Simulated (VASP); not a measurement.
# ZrTa3N4 (F-43m) in VASP: notebook

ZrTa3N4 is run at these levels: PBE; tasks: single point.

Everything below comes from runs of VASP 6.6.1. Logs are shortened: lines on timing, memory, paths and dates and some standing lists are left out, and cuts for length are marked.

**1. The cell of the first run**

It takes space group F-43m (No. 216, cubic). Conventional cell: a = 8.691 Å, b = 8.691 Å, c = 8.691 Å, α = 90.00°, β = 90.00°, γ = 90.00°. Zr (site symmetry -43m) has 12 N at 3.60 Å and 14 Ta at 3.76 to 4.35 Å within 4.7 Å. Ta (site symmetry -43m) has 12 N at 3.60 Å and 4 Zr at 3.76 Å and 10 Ta at 3.76 to 4.35 Å within 4.7 Å. Within 2.5 Å of Ta (site symmetry -43m) lie 4 N at 1.88 Å. Within 2.5 Å of Ta (site symmetry -43m) lie 4 N at 1.88 Å. N (site symmetry 3m) has 2 Ta at 1.88 Å within 2.5 Å.

The cell was generated, and may not be a known phase.

**2. Single point, PBE**

File INCAR:

```
PREC     = Accurate       # precision mode
ENCUT    = 600            # plane-wave cutoff, eV
EDIFF    = 1E-6           # SCF threshold, eV
ISMEAR   = 0              # smearing method
SIGMA    = 0.15           # smearing width, eV
LREAL    = F              # projectors in reciprocal space
LASPH    = T              # aspherical terms in the spheres
NELM     = 120            # most SCF steps
ALGO     = Normal         # electronic algorithm
ISIF     = 2              # what is computed and relaxed
LWAVE    = F              # write WAVECAR
LCHARG   = F              # write CHGCAR
GGA      = PE             # functional
NBANDS   = 42             # bands
GGA_COMPAT= F
```

File KPOINTS:

```
Automatic mesh
0
Gamma
  3 3 3
```

File POSCAR:

```
ZrTa3N4
1.0
    0.0000000000      4.3456314247      4.3456314247
    4.3456314247      0.0000000000      4.3456314247
    4.3456314247      4.3456314247      0.0000000000
Zr Ta N
1 3 4
Direct
    0.7500000000      0.7500000000      0.7500000000
    0.0000000000      0.0000000000      0.0000000000
    0.2500000000      0.2500000000      0.2500000000
    0.5000000000      0.5000000000      0.5000000000
    0.3751526972      0.3751526972      0.3751526972
    0.3751526972      0.3751526972      0.8745419084
    0.3751526972      0.8745419084      0.3751526972
    0.8745419084      0.3751526972      0.3751526972
```

Potentials or basis: VASP PAW PBE potentials, release 64 (Zr_sv, Ta_pv, N).

Run with:

```bash
> cat potpaw_PBE.64/Zr_sv/POTCAR potpaw_PBE.64/Ta_pv/POTCAR potpaw_PBE.64/N/POTCAR > POTCAR
> mpirun -np 1 vasp_std > vasp.out
```

OUTCAR:

```text
PREC = Accurate
   ENCUT = 600
   EDIFF = 1E-6
   ISMEAR = 0
   LREAL = F
   LASPH = T
   NELM = 120
   ISIF = 2
   GGA = PE

 ion  position               nearest neighbor table
   1  0.750  0.750  0.750-
   2  0.000  0.000  0.000-
   3  0.250  0.250  0.250-   5 1.88   6 1.88   7 1.88   8 1.88
   4  0.500  0.500  0.500-   5 1.88   6 1.88   7 1.88   8 1.88
   5  0.375  0.375  0.375-   4 1.88   3 1.88
   6  0.375  0.375  0.875-   4 1.88   3 1.88
   7  0.375  0.875  0.375-   4 1.88   3 1.88
   8  0.875  0.375  0.375-   4 1.88   3 1.88

  LATTYP: Found a face centered cubic cell.
 ALAT       =     8.6912628494

  Lattice vectors:

 A1 = (   0.0000000000,   4.3456314247,   4.3456314247)
 A2 = (   4.3456314247,   0.0000000000,   4.3456314247)
 A3 = (   4.3456314247,   4.3456314247,   0.0000000000)

Analysis of symmetry for initial positions (statically):
=====================================================================
 Subroutine PRICEL returns:
 Original cell was already a primitive cell.

 Routine SETGRP: Setting up the symmetry group for a
 face centered cubic supercell.

 Subroutine GETGRP returns: Found 24 space group operations
 (whereof 24 operations were pure point group operations)
 out of a pool of 48 trial point group operations.

The static configuration has the point symmetry T_d .

Analysis of symmetry for dynamics (positions and initial velocities):
=====================================================================
 Subroutine PRICEL returns:
 Original cell was already a primitive cell.

 Routine SETGRP: Setting up the symmetry group for a
 face centered cubic supercell.

 Subroutine GETGRP returns: Found 24 space group operations
 (whereof 24 operations were pure point group operations)
 out of a pool of 48 trial point group operations.

The dynamic configuration has the point symmetry T_d .

 Subroutine INISYM returns: Found 24 space group operations
 (whereof 24 operations are pure point group operations),
 and found     1 'primitive' translations

----------------------------------------------------------------------------------------

                                     Primitive cell

  volume of cell :     164.1303

  direct lattice vectors                    reciprocal lattice vectors
     0.000000000  4.345631425  4.345631425    -0.115058078  0.115058078  0.115058078
     4.345631425  0.000000000  4.345631425     0.115058078 -0.115058078  0.115058078
     4.345631425  4.345631425  0.000000000     0.115058078  0.115058078 -0.115058078

  length of vectors
     6.145650898  6.145650898  6.145650898     0.199286437  0.199286437  0.199286437

  position of ions in fractional coordinates (direct lattice)
     0.750000000  0.750000000  0.750000000
     0.000000000  0.000000000  0.000000000
     0.250000000  0.250000000  0.250000000
     0.500000000  0.500000000  0.500000000
     0.375152697  0.375152697  0.375152697
     0.375152697  0.375152697  0.874541908
     0.375152697  0.874541908  0.375152697
     0.874541908  0.375152697  0.375152697

  ion indices of the primitive-cell ions
   primitive index   ion index
                 1           1
                 2           2
                 3           3
                 4           4
                 5           5
                 6           6
                 7           7
                 8           8

----------------------------------------------------------------------------------------

 KPOINTS: Automatic mesh

Automatic generation of k-mesh.
 Grid dimensions read from file:
 generate k-points for:    3    3    3

 Generating k-lattice:

  Cartesian coordinates                     Fractional coordinates (reciprocal lattice)
    -0.038352693  0.038352693  0.038352693     0.333333333  0.000000000  0.000000000
     0.038352693 -0.038352693  0.038352693     0.000000000  0.333333333  0.000000000
     0.038352693  0.038352693 -0.038352693     0.000000000  0.000000000  0.333333333

  Length of vectors
     0.066428812  0.066428812  0.066428812

  Shift w.r.t. Gamma in fractional coordinates (k-lattice)
     0.000000000  0.000000000  0.000000000

 Subroutine IBZKPT returns following result:
 ===========================================

 Found      4 irreducible k-points:

 Following reciprocal coordinates:
            Coordinates               Weight
  0.000000  0.000000  0.000000      1.000000
  0.333333  0.000000  0.000000      8.000000
  0.333333  0.333333  0.000000      6.000000
 -0.333333  0.333333  0.000000     12.000000
   k-points           NKPTS =      4   k-points in BZ     NKDIM =      4   number of bands    NBANDS=     42
   number of dos      NEDOS =    301   number of ions     NIONS =      8
   total plane-waves  NPLWV = 125000
   dimension x,y,z NGX =    50 NGY =   50 NGZ =   50
   dimension x,y,z NGXF=   100 NGYF=  100 NGZF=  100
   ions per type =               1   3   4
   NGX,Y,Z   is equivalent  to a cutoff of  13.53, 13.53, 13.53 a.u.
   NGXF,Y,Z  is equivalent  to a cutoff of  27.05, 27.05, 27.05 a.u.
 SYSTEM =  unknown system
   PREC   = accura    normal or accurate (medium, high low for compatibility)
   ISTART =      0    job   : 0-new  1-cont  2-samecut
   ICHARG =      2    charge: 1-file 2-atom 10-const
   ISPIN  =      1    spin polarized calculation?
   LNONCOLLINEAR =      F non collinear calculations
   LSORBIT =      F    spin-orbit coupling
   LASPH  =      T    aspherical Exc in radial PAW
   ENCUT  =  600.0 eV  44.10 Ry    6.64 a.u.  12.27 12.27 12.27*2*pi/ulx,y,z
   NELM   =    120;   NELMIN=  2; NELMDL= -5     # of ELM steps
   EDIFF  = 0.1E-05   stopping-criterion for ELM
   LREAL  =      F    real-space projection
   EDIFFG = 0.1E-04   stopping-criterion for IOM
   NSW    =      0    number of steps for IOM
   IBRION =     -1    ionic relax: 0-MD 1-quasi-New 2-CG
   NFREE  =      0    steps in history (QN), initial steepest desc. (CG)
   ISIF   =      2    stress and relaxation
   ISYM   =      2    0-nonsym 1-usesym 2-fastsym
   POTIM  = 0.5000    time-step for ionic-motion
   TEBEG  =    0.0;   TEEND  =   0.0 temperature during run
   PSTRESS=    0.0 pullay stress
   NELECT =      65.0000    total number of electrons
   NUPDOWN=      -1.0000    fix difference up-down
   EMIN   =  10.00;   EMAX   =-10.00  energy-range for DOS
   EFERMI =   0.00;   METHOD = LEGACY
   ISMEAR =     0;   SIGMA  =   0.15  broadening in eV -4-tet -1-fermi 0-gaus
   EFERMI_NEDOS =   21; number of points for ismear=-14 and -15
   IALGO  =     38    algorithm
   IMIX   =      4    mixing-type and parameters
     AMIX     =   0.40;   BMIX     =  1.00
     AMIX_MAG =   1.60;   BMIX_MAG =  1.00
  volume/ion in A,a.u.               =      20.52       138.45
  Fermi-wavevector in a.u.,A,eV,Ry     =   1.202218  2.271862 19.664868  1.445327
  Thomas-Fermi vector in A             =   2.338005
   LORBIT       =      0    0 simple, 1 ext, 2 COOP (PROOUT), +10 PAW based schemes
   GGA     = PE    functional components
   LHFCALC =     F    Hartree Fock is set to
   AEXX    =    0.0000 exact exchange contribution
   IVDW    =     0    specifies the selected vdW correction
   LEPSILON=     F    determine dielectric tensor
   LRPA    =     F    only Hartree local field effects (RPA)
 non-spin polarized calculation
 Gauss-broadening in eV      SIGMA  =   0.15
  energy-cutoff  :      600.00
  volume of cell :      164.13
 maximum number of plane-waves:      5577
 NGX is ok and might be reduce to    50

 number of electron      65.0000002 magnetization

 Free energy of the ion-electron system (eV)
  ---------------------------------------------------
  ext. energy  EPLUGINS =         0.00000000
  ---------------------------------------------------
  free energy    TOTEN  =       -72.06411551 eV

  energy without entropy =      -71.96130887  energy(sigma->0) =      -72.01271219

 E-fermi :   2.9200     XC(G=0):  -9.7066

 val. band max:        2.8372732658   @ k =  -0.3333   0.3333   0.0000
 cond. band min:       2.9399423430   @ k =   0.3333   0.0000   0.0000
 fundamental gap:      0.1026690771
 Fermi energy:         2.9199596372

 k-point     1 :       0.0000    0.0000    0.0000
  band No.  band energies     occupation
      1     -47.6198      2.00000
      2     -32.7898      2.00000
      3     -32.7898      2.00000
      4     -32.7898      2.00000
      5     -31.2710      2.00000
      6     -31.2710      2.00000
[... 34 lines left out ...]
     41       4.7421      0.00000
     42       5.1220      0.00000

 k-point     2 :       0.3333    0.0000    0.0000
  band No.  band energies     occupation
      1     -47.6198      2.00000
      2     -32.7898      2.00000
      3     -32.7898      2.00000
      4     -32.7898      2.00000
      5     -31.2732      2.00000
      6     -31.2732      2.00000
[... 34 lines left out ...]
     41       4.8770      0.00000
     42       5.5151      0.00000

 k-point     3 :       0.3333    0.3333    0.0000
  band No.  band energies     occupation
      1     -47.6198      2.00000
      2     -32.7898      2.00000
      3     -32.7898      2.00000
      4     -32.7897      2.00000
      5     -31.2755      2.00000
      6     -31.2754      2.00000
[... 34 lines left out ...]
     41       4.4980      0.00000
     42       5.7095      0.00000

 k-point     4 :      -0.3333    0.3333    0.0000
  band No.  band energies     occupation
      1     -47.6198      2.00000
      2     -32.7898      2.00000
      3     -32.7898      2.00000
      4     -32.7897      2.00000
      5     -31.2773      2.00000
      6     -31.2753      2.00000
[... 34 lines left out ...]
     41       4.9768      0.00000
     42       5.5260      0.00000

------------------------ aborting loop because EDIFF is reached ----------------------------------------

  FORCE on cell =-STRESS in cart. coord.  units (eV):
  Direction    XX          YY          ZZ          XY          YZ          ZX
  --------------------------------------------------------------------------------------
  -------------------------------------------------------------------------------------
  Total        0.6124886      0.6124886      0.6124886      0.0000000      0.0000000     -0.0000000
  in kB        5.9788816      5.9788816      5.9788816      0.0000000      0.0000000     -0.0000000
  external PRESSURE =       5.9788816 kB  Pullay stress =       0.0000000 kB

 VOLUME and BASIS-vectors are now :
 -----------------------------------------------------------------------------
  energy-cutoff  :      600.00
  volume of cell :      164.13
      direct lattice vectors                 reciprocal lattice vectors
     0.000000000  4.345631425  4.345631425    -0.115058078  0.115058078  0.115058078
     4.345631425  0.000000000  4.345631425     0.115058078 -0.115058078  0.115058078
     4.345631425  4.345631425  0.000000000     0.115058078  0.115058078 -0.115058078

 POSITION                                       TOTAL-FORCE (eV/Angst)
 -----------------------------------------------------------------------------------
      6.51845      6.51845      6.51845        -0.000000     -0.000000     -0.000000
      0.00000      0.00000      0.00000        -0.000000     -0.000000     -0.000000
      2.17282      2.17282      2.17282        -0.000000      0.000000     -0.000000
      4.34563      4.34563      4.34563        -0.000000      0.000000     -0.000000
      3.26055      3.26055      3.26055        -0.004796     -0.004796     -0.004796
      5.43071      5.43071      3.26055         0.004796      0.004796     -0.004796
      5.43071      3.26055      5.43071         0.004796     -0.004796      0.004796
      3.26055      5.43071      5.43071        -0.004796      0.004796      0.004796
 -----------------------------------------------------------------------------------
    total drift:                                0.000000      0.000000     -0.000000

  FREE ENERGIE OF THE ION-ELECTRON SYSTEM (eV)
  ---------------------------------------------------
  free  energy   TOTEN  =       -72.0641155133 eV

  energy  without entropy=      -71.9613088696  energy(sigma->0) =      -72.01271219
```

Wall time 60 s (1 thread of Intel Xeon (Emerald Rapids), shared host); peak memory 0.35 GiB.

Results:

| Quantity | Value |
| --- | --- |
| Free energy | -72.0641 eV |
| Pressure | 0.6 GPa |
| Largest force | 0.008 eV/Å |
| Band gap on the k mesh | zero (an odd number of electrons rules out a gap without spin polarisation) |

Forces in eV/Å, atoms in the order of the input:
```
Zr   0.000  0.000  0.000
Ta   0.000  0.000  0.000
Ta   0.000  0.000  0.000
Ta   0.000  0.000  0.000
N   -0.005 -0.005 -0.005
N    0.005  0.005 -0.005
N    0.005 -0.005  0.005
N   -0.005  0.005  0.005
```

Caveat: the k points lie up to 0.42 Å⁻¹ apart, too coarse for converged energies and pressures of a metal; spin-orbit coupling is left out, which moves the levels of the heavy elements; an odd number of electrons without spin polarisation forces a metal; a magnetic or distorted state may lie lower.

**3. Single point, PBE**

This run uses another cell than the first one, of 21.51 Å³/atom.

File INCAR:

```
PREC     = Accurate       # precision mode
ENCUT    = 600            # plane-wave cutoff, eV
EDIFF    = 1E-6           # SCF threshold, eV
ISMEAR   = 0              # smearing method
SIGMA    = 0.15           # smearing width, eV
LREAL    = False          # projectors in reciprocal space
LASPH    = True           # aspherical terms in the spheres
NELM     = 120            # most SCF steps
ALGO     = Normal         # electronic algorithm
ISIF     = 2              # what is computed and relaxed
LWAVE    = False          # write WAVECAR
LCHARG   = True           # write CHGCAR
GGA      = PE             # functional
LELF     = True           # ELF
LVHAR    = True         
NBANDS   = 42             # bands
GGA_COMPAT= False
```

File KPOINTS:

```
regular mesh
0
Gamma
  3 3 3
```

File POSCAR:

```
ZrTa3N4
1.0
    0.0000000000      4.4150061408      4.4150061408
    4.4150061408      0.0000000000      4.4150061408
    4.4150061408      4.4150061408      0.0000000000
Zr Ta N
1 3 4
Direct
    0.5000000000      0.5000000000      0.5000000000
    0.7500000000      0.7500000000      0.7500000000
    0.2500000000      0.2500000000      0.2500000000
    0.0000000000      0.0000000000      0.0000000000
    0.3721756730      0.3721756730      0.3721756730
    0.3721756730      0.3721756730      0.8834729809
    0.3721756730      0.8834729809      0.3721756730
    0.8834729809      0.3721756730      0.3721756730
```

Potentials or basis: VASP PAW PBE potentials, release 64 (Zr_sv, Ta_pv, N).

Run with:

```bash
> cat potpaw_PBE.64/Zr_sv/POTCAR potpaw_PBE.64/Ta_pv/POTCAR potpaw_PBE.64/N/POTCAR > POTCAR
> mpirun -np 1 vasp_std > vasp.out
```

It took 83 s on 1 thread of Intel Xeon (Emerald Rapids), shared host; peak memory 0.36 GiB.

The run converged. Its results:

```yaml
Free_energy: -67.3351 eV
Pressure: 0.4 GPa
Largest_force: 0.125 eV/Å
Band_gap_on_the_k_mesh: zero (an odd number of electrons rules out a gap without spin polarisation)
```

Forces in eV/Å, atoms in the order of the input:
```
Zr   0.000  0.000  0.000
Ta   0.000  0.000  0.000
Ta   0.000  0.000  0.000
Ta   0.000  0.000  0.000
N    0.072  0.072  0.072
N   -0.072 -0.072  0.072
N   -0.072  0.072 -0.072
N    0.072 -0.072 -0.072
```

Levels at points of the mesh, in eV from the Fermi level:
```
           k point  band 29  band 30  band 31  band 32  band 33  band 34  band 35  band 36  band 37  band 38
(0.00, 0.00, 0.00)    -0.41    -0.41    -0.10    -0.10    -0.10     0.43     0.43     0.97     0.97     1.15
```

Caveat: the k points lie up to 0.41 Å⁻¹ apart, too coarse for converged energies and pressures of a metal; spin-orbit coupling is left out, which moves the levels of the heavy elements; an odd number of electrons without spin polarisation forces a metal; a magnetic or distorted state may lie lower.

The gap in the log of VASP goes by the Fermi energy; the results here count the filled bands.